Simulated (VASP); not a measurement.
# ZnSiP2 (I-42d) in VASP: a series of runs

Runs on ZnSiP2. Level: LDA. Tasks: single point.

All numbers are computed with VASP 6.6.1; they aren't measurements. Logs are shortened: lines on timing, memory, paths and dates and some standing lists are left out, and cuts for length are marked.

## Step 1: The cell of the first run

It takes space group I-42d (No. 122, tetragonal). The conventional cell has a = 5.264 Å, b = 5.264 Å, c = 10.247 Å, α = 90.00°, β = 90.00°, γ = 90.00°. Zn (site symmetry -4) has 4 P at 2.31 Å within 3.1 Å. P (site symmetry 2) has 2 Si at 2.21 Å and 2 Zn at 2.31 Å within 2.9 Å. Within 2.9 Å of Si (site symmetry -4) lie 4 P at 2.21 Å.

## Step 2: Single point, LDA

INCAR

```
PREC = Accurate
ENCUT = 500
EDIFF = 1E-6
ISMEAR = -1
SIGMA = 0.05
LREAL = F
LASPH = T
NELM = 120
ALGO = Normal
ISIF = 2
LWAVE = F
LCHARG = F
NBANDS = 36
GGA_COMPAT = F
```

KPOINTS

```
Automatic mesh
0
Gamma
  7 7 7
```

POSCAR

```
ZnSiP2
1.0
   -2.6318571686      2.6318571686      5.1232653551
    2.6318571686     -2.6318571686      5.1232653551
    2.6318571686      2.6318571686     -5.1232653551
Zn P Si
2 4 2
Direct
    0.7500000000      0.2500000000      0.5000000000
    0.0000000000      0.0000000000      0.0000000000
    0.1423012000      0.6250000000      0.0173012000
    0.6076988000      0.1250000000      0.9826988000
    0.8750000000      0.8576988000      0.4826988000
    0.3750000000      0.3923012000      0.5173012000
    0.2500000000      0.7500000000      0.5000000000
    0.5000000000      0.5000000000      0.0000000000
```

Potentials or basis: VASP PAW LDA potentials, release 64 (Zn, P, Si).

Command:

```bash
cat potpaw_LDA.64/Zn/POTCAR potpaw_LDA.64/P/POTCAR potpaw_LDA.64/Si/POTCAR > POTCAR
mpirun -np 1 vasp_std > vasp.out
```

OUTCAR:

```text
PREC = Accurate
   ENCUT = 500
   EDIFF = 1E-6
   ISMEAR = -1
   LREAL = F
   LASPH = T
   NELM = 120
   ISIF = 2

 ion  position               nearest neighbor table
   1  0.750  0.250  0.500-   3 2.31   5 2.31   6 2.31   4 2.31
   2  0.000  0.000  0.000-   6 2.31   3 2.31   4 2.31   5 2.31
   3  0.142  0.625  0.017-   7 2.21   8 2.21   2 2.31   1 2.31
   4  0.608  0.125  0.983-   7 2.21   8 2.21   1 2.31   2 2.31
   5  0.875  0.858  0.483-   7 2.21   8 2.21   2 2.31   1 2.31
   6  0.375  0.392  0.517-   8 2.21   7 2.21   1 2.31   2 2.31
   7  0.250  0.750  0.500-   3 2.21   4 2.21   5 2.21   6 2.21
   8  0.500  0.500  0.000-   6 2.21   4 2.21   5 2.21   3 2.21

  LATTYP: Found a body centered tetragonal cell.
 ALAT       =     5.2637143372
 C/A-ratio  =     1.9466350288

  Lattice vectors:

 A1 = (  -2.6318571686,   2.6318571686,   5.1232653551)
 A2 = (   2.6318571686,  -2.6318571686,   5.1232653551)
 A3 = (   2.6318571686,   2.6318571686,  -5.1232653551)

Analysis of symmetry for initial positions (statically):
=====================================================================
 Subroutine PRICEL returns:
 Original cell was already a primitive cell.

 Routine SETGRP: Setting up the symmetry group for a
 body centered tetragonal supercell.

 Subroutine GETGRP returns: Found  8 space group operations
 (whereof  4 operations were pure point group operations)
 out of a pool of 16 trial point group operations.

The static configuration has the point symmetry S_4 .
 The point group associated with its full space group is D_2d.

Analysis of symmetry for dynamics (positions and initial velocities):
=====================================================================
 Subroutine PRICEL returns:
 Original cell was already a primitive cell.

 Routine SETGRP: Setting up the symmetry group for a
 body centered tetragonal supercell.

 Subroutine GETGRP returns: Found  8 space group operations
 (whereof  4 operations were pure point group operations)
 out of a pool of 16 trial point group operations.

The dynamic configuration has the point symmetry S_4 .
 The point group associated with its full space group is D_2d.

 Subroutine INISYM returns: Found  8 space group operations
 (whereof  4 operations are pure point group operations),
 and found     1 'primitive' translations

----------------------------------------------------------------------------------------

                                     Primitive cell

  volume of cell :     141.9487

  direct lattice vectors                    reciprocal lattice vectors
    -2.631857169  2.631857169  5.123265355     0.000000000  0.189979915  0.097594008
     2.631857169 -2.631857169  5.123265355     0.189979915  0.000000000  0.097594008
     2.631857169  2.631857169 -5.123265355     0.189979915  0.189979915  0.000000000

  length of vectors
     6.332550214  6.332550214  6.332550214     0.213581269  0.213581269  0.268672172

  position of ions in fractional coordinates (direct lattice)
     0.750000000  0.250000000  0.500000000
     0.000000000  0.000000000  0.000000000
     0.142301200  0.625000000  0.017301200
     0.607698800  0.125000000  0.982698800
     0.875000000  0.857698800  0.482698800
     0.375000000  0.392301200  0.517301200
     0.250000000  0.750000000  0.500000000
     0.500000000  0.500000000  0.000000000

  ion indices of the primitive-cell ions
   primitive index   ion index
                 1           1
                 2           2
                 3           3
                 4           4
                 5           5
                 6           6
                 7           7
                 8           8

----------------------------------------------------------------------------------------

 KPOINTS: Automatic mesh

Automatic generation of k-mesh.
 Grid dimensions read from file:
 generate k-points for:    7    7    7

 Generating k-lattice:

  Cartesian coordinates                     Fractional coordinates (reciprocal lattice)
     0.000000000  0.027139988  0.013942001     0.142857143 -0.000000000  0.000000000
     0.027139988  0.000000000  0.013942001    -0.000000000  0.142857143  0.000000000
     0.027139988  0.027139988  0.000000000     0.000000000  0.000000000  0.142857143

  Length of vectors
     0.030511610  0.030511610  0.038381739

  Shift w.r.t. Gamma in fractional coordinates (k-lattice)
     0.000000000  0.000000000  0.000000000

 Subroutine IBZKPT returns following result:
 ===========================================

 Found     40 irreducible k-points:

 Following reciprocal coordinates:
            Coordinates               Weight
  0.000000  0.000000  0.000000      1.000000
  0.142857 -0.000000  0.000000      8.000000
  0.285714 -0.000000  0.000000      8.000000
  0.428571 -0.000000  0.000000      8.000000
  0.142857  0.142857  0.000000      8.000000
  0.285714  0.142857  0.000000     16.000000
[... 16 lines left out ...]
 -0.142857  0.285714  0.142857      8.000000
 -0.428571  0.428571  0.142857      8.000000
 [... further k-points ...]
   k-points           NKPTS =     40   k-points in BZ     NKDIM =     40   number of bands    NBANDS=     36
   number of dos      NEDOS =    301   number of ions     NIONS =      8
   total plane-waves  NPLWV = 110592
   dimension x,y,z NGX =    48 NGY =   48 NGZ =   48
   dimension x,y,z NGXF=    96 NGYF=   96 NGZF=   96
   ions per type =               2   4   2
   NGX,Y,Z   is equivalent  to a cutoff of  12.60, 12.60, 12.60 a.u.
   NGXF,Y,Z  is equivalent  to a cutoff of  25.20, 25.20, 25.20 a.u.
 SYSTEM =  unknown system
   PREC   = accura    normal or accurate (medium, high low for compatibility)
   ISTART =      0    job   : 0-new  1-cont  2-samecut
   ICHARG =      2    charge: 1-file 2-atom 10-const
   ISPIN  =      1    spin polarized calculation?
   LNONCOLLINEAR =      F non collinear calculations
   LSORBIT =      F    spin-orbit coupling
   LASPH  =      T    aspherical Exc in radial PAW
   ENCUT  =  500.0 eV  36.75 Ry    6.06 a.u.  11.55 11.55 11.55*2*pi/ulx,y,z
   NELM   =    120;   NELMIN=  2; NELMDL= -5     # of ELM steps
   EDIFF  = 0.1E-05   stopping-criterion for ELM
   LREAL  =      F    real-space projection
   EDIFFG = 0.1E-04   stopping-criterion for IOM
   NSW    =      0    number of steps for IOM
   IBRION =     -1    ionic relax: 0-MD 1-quasi-New 2-CG
   NFREE  =      0    steps in history (QN), initial steepest desc. (CG)
   ISIF   =      2    stress and relaxation
   ISYM   =      2    0-nonsym 1-usesym 2-fastsym
   POTIM  = 0.5000    time-step for ionic-motion
   TEBEG  =    0.0;   TEEND  =   0.0 temperature during run
   PSTRESS=    0.0 pullay stress
   NELECT =      52.0000    total number of electrons
   NUPDOWN=      -1.0000    fix difference up-down
   EMIN   =  10.00;   EMAX   =-10.00  energy-range for DOS
   EFERMI =   0.00;   METHOD = LEGACY
   ISMEAR =    -1;   SIGMA  =   0.05  broadening in eV -4-tet -1-fermi 0-gaus
   EFERMI_NEDOS =   21; number of points for ismear=-14 and -15
   IALGO  =     38    algorithm
   IMIX   =      4    mixing-type and parameters
     AMIX     =   0.40;   BMIX     =  1.00
     AMIX_MAG =   1.60;   BMIX_MAG =  1.00
  volume/ion in A,a.u.               =      17.74       119.74
  Fermi-wavevector in a.u.,A,eV,Ry     =   1.171383  2.213592 18.669062  1.372137
  Thomas-Fermi vector in A             =   2.307827
   LORBIT       =      0    0 simple, 1 ext, 2 COOP (PROOUT), +10 PAW based schemes
   GGA     = CA    functional components
   LHFCALC =     F    Hartree Fock is set to
   AEXX    =    0.0000 exact exchange contribution
   IVDW    =     0    specifies the selected vdW correction
   LEPSILON=     F    determine dielectric tensor
   LRPA    =     F    only Hartree local field effects (RPA)
 non-spin polarized calculation
  energy-cutoff  :      500.00
  volume of cell :      141.95
 maximum number of plane-waves:      3651
 NGX is ok and might be reduce to    48
   NGX = 23   NGY = 23   NGZ = 23

 number of electron      51.9999991 magnetization

 Free energy of the ion-electron system (eV)
  ---------------------------------------------------
  ext. energy  EPLUGINS =         0.00000000
  ---------------------------------------------------
  free energy    TOTEN  =       -42.32855630 eV

  energy without entropy =      -42.32855601  energy(sigma->0) =      -42.32855615

 E-fermi :   5.6980     XC(G=0): -10.3421

 val. band max:        5.1647971568   @ k =   0.0000   0.0000   0.0000
 cond. band min:       6.2329653814   @ k =   0.0000   0.0000   0.0000
 fundamental gap:      1.0681682245
 Fermi energy:         5.6979582246

 k-point     1 :       0.0000    0.0000    0.0000
  band No.  band energies     occupation
      1      -8.3227      2.00000
      2      -5.1448      2.00000
      3      -5.1318      2.00000
      4      -5.1318      2.00000
      5      -3.6861      2.00000
      6      -2.0218      2.00000
[... 28 lines left out ...]
     35      10.5267      0.00000
     36      10.8897      0.00000

 k-point     2 :       0.1429   -0.0000    0.0000
  band No.  band energies     occupation
      1      -8.2227      2.00000
      2      -5.3974      2.00000
      3      -5.2200      2.00000
      4      -5.1779      2.00000
      5      -3.4574      2.00000
      6      -2.0531      2.00000
[... 28 lines left out ...]
     35      10.3490      0.00000
     36      11.0305      0.00000

 k-point     3 :       0.2857   -0.0000    0.0000
  band No.  band energies     occupation
      1      -7.9381      2.00000
      2      -5.9485      2.00000
      3      -5.3784      2.00000
      4      -5.2841      2.00000
      5      -3.0779      2.00000
      6      -2.2275      2.00000
[... 28 lines left out ...]
     35      10.5339      0.00000
     36      11.1144      0.00000
[... 742 lines left out ...]
 k-point    23 :      -0.1429    0.2857    0.1429
  band No.  band energies     occupation
      1      -7.6654      2.00000
      2      -6.2683      2.00000
      3      -5.7367      2.00000
      4      -5.1547      2.00000
      5      -2.8784      2.00000
      6      -2.2995      2.00000
[... 28 lines left out ...]
     35      11.1155      0.00000
     36      11.3256      0.00000

 k-point    24 :      -0.4286    0.4286    0.1429
  band No.  band energies     occupation
      1      -7.0918      2.00000
      2      -6.6551      2.00000
      3      -5.8455      2.00000
      4      -5.5331      2.00000
      5      -2.5186      2.00000
      6      -2.3909      2.00000
[... 28 lines left out ...]
     35      10.3370      0.00000
     36      10.5937      0.00000

 [... further k-points ...]
[... 5 lines left out ...]
  --------------------------------------------------------------------------------------
  -------------------------------------------------------------------------------------
  Total        3.0199957      3.0199957      3.1632514      0.0000000      0.0000000     -0.0000000
  in kB       34.0867376     34.0867376     35.7036660      0.0000000      0.0000000     -0.0000000
  external PRESSURE =      34.6257137 kB  Pullay stress =       0.0000000 kB

 VOLUME and BASIS-vectors are now :
 -----------------------------------------------------------------------------
  energy-cutoff  :      500.00
  volume of cell :      141.95
      direct lattice vectors                 reciprocal lattice vectors
    -2.631857169  2.631857169  5.123265355     0.000000000  0.189979915  0.097594008
     2.631857169 -2.631857169  5.123265355     0.189979915  0.000000000  0.097594008
     2.631857169  2.631857169 -5.123265355     0.189979915  0.189979915  0.000000000

 POSITION                                       TOTAL-FORCE (eV/Angst)
 -----------------------------------------------------------------------------------
      0.00000      2.63186      2.56163         0.000000     -0.000000      0.000000
      0.00000      0.00000      0.00000         0.000000     -0.000000     -0.000000
      1.31593     -1.22486      3.84245        -0.000000     -0.345414      0.000000
      1.31593      3.85672     -1.28082         0.000000      0.345414     -0.000000
      1.22486      1.31593      6.40408         0.345414     -0.000000     -0.000000
      1.40700      1.31593      1.28082        -0.345414     -0.000000      0.000000
      2.63186      0.00000      2.56163        -0.000000     -0.000000      0.000000
      0.00000      0.00000      5.12327        -0.000000     -0.000000     -0.000000
 -----------------------------------------------------------------------------------
    total drift:                               -0.000002     -0.000002     -0.000000

  FREE ENERGIE OF THE ION-ELECTRON SYSTEM (eV)
  ---------------------------------------------------
  free  energy   TOTEN  =       -42.3285562999 eV

  energy  without entropy=      -42.3285560084  energy(sigma->0) =      -42.32855615
```

It took 3.5 min on 1 thread of Intel Xeon Platinum 8375C at 2.90GHz (Ice Lake), shared host; peak memory 0.35 GiB.

What came out:

| Property | Result |
| --- | --- |
| Free energy | -42.3286 eV |
| Pressure | 3.5 GPa |
| Largest force | 0.345 eV/Å |
| Band gap on the k mesh | 1.07 eV |

Forces in eV/Å, atoms in the order of the input:
```
Zn   0.000  0.000  0.000
Zn   0.000  0.000  0.000
P    0.000 -0.345  0.000
P    0.000  0.345  0.000
P    0.345  0.000  0.000
P   -0.345  0.000  0.000
Si   0.000  0.000  0.000
Si   0.000  0.000  0.000
```

Levels at points of the mesh, in eV from the valence-band top:
```
           k point  band 23  band 24  band 25  band 26  band 27  band 28  band 29  band 30
(0.00, 0.00, 0.00)    -2.55    -0.13    -0.13     0.00     1.07     1.72     3.07     3.32
```

Caveat: the cell stands under pressure.

## Step 3: Single point, LDA

This run uses another cell than the first one, of 18.12 Å³/atom.

INCAR, as its differences from that of step 2:

```diff
@@ -12,2 +12,3 @@
 LCHARG = F
+GGA = CA
 NBANDS = 36
```

KPOINTS is that of step 2.

POSCAR, as its differences from that of step 2:

```diff
@@ -2,5 +2,5 @@
 1.0
-   -2.6318571686      2.6318571686      5.1232653551
-    2.6318571686     -2.6318571686      5.1232653551
-    2.6318571686      2.6318571686     -5.1232653551
+   -2.6503919847      2.6503919847      5.1593458773
+    2.6503919847     -2.6503919847      5.1593458773
+    2.6503919847      2.6503919847     -5.1593458773
 Zn P Si
```

Potentials or basis: VASP PAW LDA potentials, release 64 (Zn, P, Si).

Command:

```bash
cat potpaw_LDA.64/Zn/POTCAR potpaw_LDA.64/P/POTCAR potpaw_LDA.64/Si/POTCAR > POTCAR
mpirun -np 1 vasp_std > vasp.out
```

Wall time 3.6 min (1 thread of Intel Xeon Platinum 8375C at 2.90GHz (Ice Lake), shared host); peak memory 0.35 GiB.

Results (log left out):

```
Free energy            : -42.3720 eV
Pressure               : 1.2 GPa
Largest force          : 0.289 eV/Å
Band gap on the k mesh : 1.11 eV
```

Forces on the atoms (eV/Å):
```
Zn   0.000  0.000  0.000
Zn   0.000  0.000  0.000
P    0.000 -0.289  0.000
P    0.000  0.289  0.000
P    0.289  0.000  0.000
P   -0.289  0.000  0.000
Si   0.000  0.000  0.000
Si   0.000  0.000  0.000
```

Stress tensor (GPa, compression positive):
```
1.11 0.00 0.00
0.00 1.11 0.00
0.00 0.00 1.29
```

Levels at points of the mesh, in eV from the valence-band top:
| k point | band 24 | band 25 | band 26 | band 27 | band 28 | band 29 |
| --- | --- | --- | --- | --- | --- | --- |
| (0.00, 0.00, 0.00) | -0.13 | -0.13 | 0.00 | 1.11 | 1.74 | 2.88 |

(Continued in part 2 of 2.)
